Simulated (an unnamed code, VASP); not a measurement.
Ba in VASP and in the unnamed code

INCAR

```
SYSTEM = Ba
ALGO = Normal
EDIFF = 1E-7
ENCUT = 520
GGA = PE
ISIF = 2
ISMEAR = -1
LASPH = .TRUE.
LCHARG = .FALSE.
LREAL = .FALSE.
LWAVE = .FALSE.
NBANDS = 17
NELM = 60
PREC = Accurate
SIGMA = 0.03
```

KPOINTS

```
k-points
0
G
  11 11 6
  0 0 0
```

Contents of POSCAR:

```
Ba
1.0
    2.1745275987     -3.9448117421      0.0000000000
    2.1745275987      3.9448117421      0.0000000000
    0.0000000000      0.0000000000      7.3300901372
Ba
2
Direct
    0.6495962400      0.3504037600      0.2500000000
    0.3504037600      0.6495962400      0.7500000000
```

Input for the unnamed code:

```yaml
crystal:
  lattice:
    - [2.1745275987, -3.9448117421, 0.0]
    - [2.1745275987, 3.9448117421, 0.0]
    - [0.0, 0.0, 7.3300901372]
  atoms:
    - { symbol: Ba, position: [0.64959624, 0.35040376, 0.25] }
    - { symbol: Ba, position: [0.35040376, 0.64959624, 0.75] }
kpoints:
  mp_grid: { grid: [11, 11, 6] }
scf:
  occupations: { method: fermi_dirac, width: 0.03 }
hamiltonian:
  xc: pbe
  pseudopotentials: { kind: all_electron, lapw: { basis_error: 0.001 } }
output:
  forces: true
  stress: true
  eigenvalues: true
```

Change from the starting cell: functional pbe, volume scaled by 0.96.

Alike in both runs: task single point; functional PBE; k mesh 11 × 11 × 6; occupations fermi-dirac, width 0.03 eV; no spin polarisation.

```csv
,VASP,unnamed code
version,VASP 6.6.1,unnamed code
potentials or method,"VASP PAW PBE potentials, release 64 (Ba_sv), cutoff 520 eV","all-electron LAPW, scalar-relativistic"
```

|  | VASP | unnamed code | unnamed code less VASP |
| --- | --- | --- | --- |
| pressure (GPa) | 0.1 | 0.1 | -0.05 |
| traceless stress, the component that is largest in VASP (GPa) | 0.10 | 0.11 | +0.002 |
| rms of the force components (eV/Å) | 0.015 | 0.015 | -0.0002 |

Atom by atom the forces differ by 0.000 eV/Å (rms over components). The unnamed code ran all-electron here, and VASP with PAW potentials.

Neither program's run includes spin-orbit coupling.
